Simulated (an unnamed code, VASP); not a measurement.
**Two plane-wave programs on Mg3GeN**

```xyz
5
Lattice="4.5636 0.0000 0.0000 -2.2818 3.9522 0.0000 0.0000 0.0000 4.8671" Properties=species:S:1:pos:R:3 pbc="T T T"
Mg    2.2818    0.0000    0.0000
Mg   -1.1409    1.9761    0.0000
Mg    1.1409    1.9761    0.0000
Ge    0.0000    0.0000    0.0000
N     0.0000    0.0000    2.4335
```

Alike in both runs: task relaxation of cell and atoms; functional PBE; k mesh 6 × 6 × 4; occupations gaussian, width 0.1 eV; no spin polarisation.

|  | VASP | unnamed code |
| --- | --- | --- |
| version | VASP 6.6.1 | unnamed code |
| potentials or method | VASP PAW PBE potentials, release 64 (Mg, Ge_d, N), cutoff 600 eV | scalar-relativistic, plane waves, PAW |
| valence electrons in the cell | 25 | 49 |

|  | VASP | unnamed code | unnamed code less VASP |
| --- | --- | --- | --- |
| gap on the k mesh at the Fermi level, each at its own relaxed structure (eV) | none | none | - |
| relaxed volume (Å³/atom) | 22.92 | 23.41 | +0.493 |
| relaxed cell length with the largest relative difference (Å) | 5.885 | 5.963 | +0.0776 |

A gap of «none» marks a metal or a gap that the smearing closes. VASP's potentials hold 25 valence electrons a cell and the unnamed code's 49, so a difference there can come from the potentials and not from the codes.

Noted on VASP's run: the volume moved by over 15 %.

Time and hardware:

- unnamed code: 52 s of wall time on 1 thread of an Arm Neoverse V2, started by `dft run input.yaml --threads 1 --pin off --max-ram 2560MiB --backend cpu --events-out ev --progress --plain --runs-dir out`.

Each run was timed once on a shared host, so it is rough. The unnamed code's time covers its whole relaxation, of 13 steps. The unnamed code was a development build.
